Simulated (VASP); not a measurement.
A run of VASP 6.6.1:

INCAR

```
SYSTEM = MgSe
PREC = Accurate
ENCUT = 600
EDIFF = 1E-6
ISMEAR = -1
SIGMA = 0.05
LREAL = .FALSE.
LASPH = .TRUE.
NELM = 120
ALGO = Normal
ISIF = 2
LWAVE = .FALSE.
LCHARG = .TRUE.
LELF = .TRUE.
LVHAR = .TRUE.
NBANDS = 11
GGA_COMPAT = .FALSE.
```

KPOINTS

```
Automatic mesh
0
G
  5 5 5
  0 0 0
```

The input POSCAR:

```
MgSe
1.0
    0.0000000000      2.9689276942      2.9689276942
    2.9689276942      0.0000000000      2.9689276942
    2.9689276942      2.9689276942      0.0000000000
Se Mg
1 1
Direct
    0.7532220000      0.7513690000      0.7451480000
    0.0012940000     -0.0010060000      0.0003560000
```

Potentials or basis: VASP PAW LDA potentials, release 64 (Se, Mg).

Command:

```console
$ cat potpaw_LDA.64/Se/POTCAR potpaw_LDA.64/Mg/POTCAR > POTCAR
$ mpirun -np 1 vasp_std > vasp.out
```

Hardware: 1 thread of Intel(R) Xeon(R) Platinum 8488C (Sapphire Rapids), with other jobs on the host.

**Question.** Estimate the wall time of this run.

**Answer.** It took 33 s on 1 thread of Intel(R) Xeon(R) Platinum 8488C (Sapphire Rapids), on a shared host, peak memory 0.2 GiB. Counts: scf iterations 12, k points 63.
